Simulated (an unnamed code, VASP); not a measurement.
One calculation of Sn2H5, two programs

```
Sn H
1.0
    15.00000    0.00000    0.00000
     0.00000   13.60000    0.00000
     0.00000    0.00000   13.90000
Sn H
4 10
Cartesian
  6.6567 6.8075 5.3549
  8.3433 8.3952 6.9425
  9.9874 6.8392 8.5939
  5.0126 5.1561 6.9108
  7.6320 5.8199 4.3262
  5.6859 7.7999 4.3260
  7.3681 9.4240 7.9301
  9.3141 9.4240 5.9500
  9.0217 5.8271 9.6002
  11.0003 5.8251 7.6385
  10.9888 7.8114 9.6043
  5.9783 4.1498 7.9229
  3.9996 6.1113 7.9250
  4.0113 4.1458 5.9384
```

Alike in both runs: functional PBE; k mesh 1 × 1 × 1; occupations gaussian, width 0.05 eV; no spin polarisation.

The unnamed code relaxed the structure, and its values are those at the end. VASP's run is a single point on that final structure, the one shown.

|  | VASP | unnamed code |
| --- | --- | --- |
| version | VASP 6.6.1 | unnamed code |
| potentials or method | VASP PAW PBE potentials, release 64 (Sn_d, H) | scalar-relativistic, plane waves, PAW |
| plane-wave cutoff (eV) | 520 | 420 |
| valence electrons in the cell | 66 | 66 |

VASP gave:

- gap on the k mesh at the Fermi level (eV): 4.27
- rms of the force components (eV/Å): 0.013

Which values does the unnamed code return?

gap on the k mesh at the Fermi level (eV): 4.27; rms of the force components (eV/Å): 0.007.

The unnamed code's warnings: xc potential rough in thin density.

Run times:

|  | unnamed code | VASP |
| --- | --- | --- |
| wall time | 22 s | not given |
| run on | 4 threads | 1 core |
| processor | Arm Neoverse V1 | Intel Xeon Platinum 8259CL (Skylake/Cascade Lake) |
| launch command | `dft run input.yaml --threads 4 --pin off --max-ram 11264MiB --backend cpu --events-out ev --progress --plain --runs-dir out` | `mpirun -np 1 vasp_gam > vasp.out` |

Each run was timed once on a host shared with other jobs, which can slow it. The unnamed code's time covers its whole relaxation, of 5 steps. The unnamed code was a development build.
